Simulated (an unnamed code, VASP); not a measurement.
# One calculation of Tl, two programs

File INCAR:

```
SYSTEM = Tl
PREC = Accurate ; ENCUT = 520
EDIFF = 1E-6 ; ISMEAR = 0
SIGMA = 0.2 ; LREAL = .False.
LASPH = .True. ; NELM = 100
ALGO = Normal ; ISIF = 2
LWAVE = .False. ; LCHARG = .False.
NBANDS = 20
```

The input KPOINTS:

```
Automatic mesh
0
Gamma
  11 11 6
  0 0 0
```

File POSCAR:

```
Tl
1.0
    3.4014029632      0.0000000000      0.0000000000
   -1.7007014816      2.9457013746      0.0000000000
    0.0000000000      0.0000000000      5.4430041633
Tl
2
Direct
    0.3333333333      0.6666666667      0.2500000000
    0.6666666667      0.3333333333      0.7500000000
```

Input for the unnamed code:

```yaml
crystal:
  lattice:
    - [3.4014029632, 0.0, 0.0]
    - [-1.7007014816, 2.9457013746, 0.0]
    - [0.0, 0.0, 5.4430041633]
  atoms:
    - { symbol: Tl, position: [0.3333333333, 0.6666666667, 0.25] }
    - { symbol: Tl, position: [0.6666666667, 0.3333333333, 0.75] }
hamiltonian:
  xc: lda
  pseudopotentials:
    kind: paw
    paw:
      Tl: "pseudopotentials/Tl.paw"
basis:
  ecutwfc: 420
  fft_grid_basis: typed
kpoints:
  mp_grid: { grid: [11, 11, 6], shift: [0, 0, 0] }
magnetization:
  spin_polarized: false
scf:
  occupations: { method: gaussian, width: 0.2 }
  lower_state_search: "off"
output:
  stress: true
  write_density: true
  write_potential: true
  elf: true
  volumetric_format: npy
```

Alike in both runs: task single point; functional LDA; k mesh 11 × 11 × 6; occupations gaussian, width 0.2 eV; no spin polarisation.

```csv
,VASP,unnamed code
version,VASP 6.6.1,unnamed code
potentials or method,"VASP PAW LDA potentials, release 64 (Tl_d)","plane waves (420 eV) with PAW, scalar-relativistic"
plane-wave cutoff (eV),520,420
valence electrons in the cell,26,26
```

VASP gave:

- pressure (GPa): 0.1
- traceless stress, the component that is largest in VASP (GPa): 0.07

Task: Which values does the unnamed code return?

Result: Pressure (GPa): 0.0; traceless stress, the component that is largest in VASP (GPa): 0.03.

The unnamed code warns that its potentials were made for another functional, while VASP's fit it. LDA's correlation is that of Perdew and Zunger in VASP and of Perdew and Wang (1992) in the unnamed code.

Neither program's run includes spin-orbit coupling.

Time and hardware:

|  | unnamed code | VASP |
| --- | --- | --- |
| wall time | 1.9 s | not given |
| run on | 2 threads | 1 core |
| processor | Arm Neoverse V1 | Intel Xeon Platinum 8488C (Sapphire Rapids) |
| launch command | `dft run input.yaml --threads 2 --pin off --max-ram 5120MiB --backend cpu --events-out ev --progress --plain --runs-dir out` | `mpirun -np 1 vasp_std > vasp.out` |

Each run was timed once on a shared host, so it is rough. A run may also have computed things that aren't shown. The unnamed code was a development build.
